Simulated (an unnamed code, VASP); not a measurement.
**One calculation of CdF2, two programs**

File INCAR:

```
PREC     = Accurate       # precision mode
ENCUT    = 600            # plane-wave cutoff, eV
EDIFF    = 1E-6           # SCF threshold, eV
ISMEAR   = 0              # smearing method
SIGMA    = 0.1            # smearing width, eV
LREAL    = F              # projectors in reciprocal space
LASPH    = T              # aspherical terms in the spheres
NELM     = 100            # most SCF steps
ALGO     = Normal         # electronic algorithm
ISIF     = 3              # what is computed and relaxed
LWAVE    = F              # write WAVECAR
LCHARG   = F              # write CHGCAR
GGA      = PE             # functional
IBRION   = 2              # ionic algorithm
NSW      = 90             # ionic steps
EDIFFG   = -0.04          # ionic threshold
```

File KPOINTS:

```
Automatic mesh
0
Gamma
  6 6 2
```

The input POSCAR:

```
CdF2
1.0
    2.7512856000      0.0000000000      0.0000000000
   -1.3756428000      2.3826832227      0.0000000000
    0.0000000000      0.0000000000     10.7013727657
Cd F
2 4
Direct
    0.3333333333      0.6666666667      0.2500000000
    0.6666666667      0.3333333333      0.7500000000
    0.3333333333      0.6666666667      0.6275000000
    0.6666666667      0.3333333333      0.1275000000
    0.3333333333      0.6666666667      0.8725000000
    0.6666666667      0.3333333333      0.3725000000
```

Input for the unnamed code:

```yaml
crystal:
  lattice:
    - [2.7512856, 0.0, 0.0]
    - [-1.3756428, 2.3826832227, 0.0]
    - [0.0, 0.0, 10.7013727657]
  atoms:
    - { symbol: Cd, position: [0.3333333333, 0.6666666667, 0.25] }
    - { symbol: Cd, position: [0.6666666667, 0.3333333333, 0.75] }
    - { symbol: F, position: [0.3333333333, 0.6666666667, 0.6275] }
    - { symbol: F, position: [0.6666666667, 0.3333333333, 0.1275] }
    - { symbol: F, position: [0.3333333333, 0.6666666667, 0.8725] }
    - { symbol: F, position: [0.6666666667, 0.3333333333, 0.3725] }
basis:
  ecutwfc: 420
kpoints:
  mp_grid: { grid: [6, 6, 2] }
hamiltonian:
  xc: pbe
scf:
  occupations: { method: gaussian, width: 0.1 }
  lower_state_search: "off"
output:
  forces: true
  stress: true
  eigenvalues: true
relax:
  adjacent_minimum: "off"
  f_tol: 0.04
  max_steps: 70
  cell: { stress_tol: 0.4 }
```

Alike in both runs: task relaxation of cell and atoms; functional PBE; k mesh 6 × 6 × 2; occupations gaussian, width 0.1 eV; no spin polarisation.

```csv
,VASP,unnamed code
version,VASP 6.6.1,unnamed code
potentials or method,"VASP PAW PBE potentials, release 64 (Cd, F)","scalar-relativistic, plane waves, PAW"
plane-wave cutoff (eV),600,420
valence electrons in the cell,52,68
```

```csv
,VASP,unnamed code,unnamed code less VASP
"gap on the k mesh at the Fermi level, each at its own relaxed structure (eV)",2.58,2.43,-0.143
relaxed volume (Å³/atom),16.21,16.18,-0.026
relaxed length of the cell vector where the two differ most in proportion (Å),10.317,10.006,-0.3103
```

VASP's potentials hold 52 valence electrons a cell and the unnamed code's 68, so a difference there can come from the potentials and not from the codes.

The k mesh is coarse, so the values compare programs but aren't converged. Noted on VASP's run: the volume moved by over 15 %.

Time and hardware:

|  | unnamed code | VASP |
| --- | --- | --- |
| wall time | 32 s | not given |
| run on | 1 thread | 1 core |
| processor | Arm Neoverse V2 | Intel Xeon 6975P-C (Granite Rapids) |
| launch command | `dft run input.yaml --threads 1 --pin off --max-ram 2560MiB --backend cpu --events-out ev --progress --plain --runs-dir out` | `mpirun -np 1 vasp_std > vasp.out` |

Each time is that of a single run on a host shared with other jobs, which can slow it. The unnamed code's time covers its whole relaxation, of 13 steps. The unnamed code was a development build. These times show the scale of the cost.
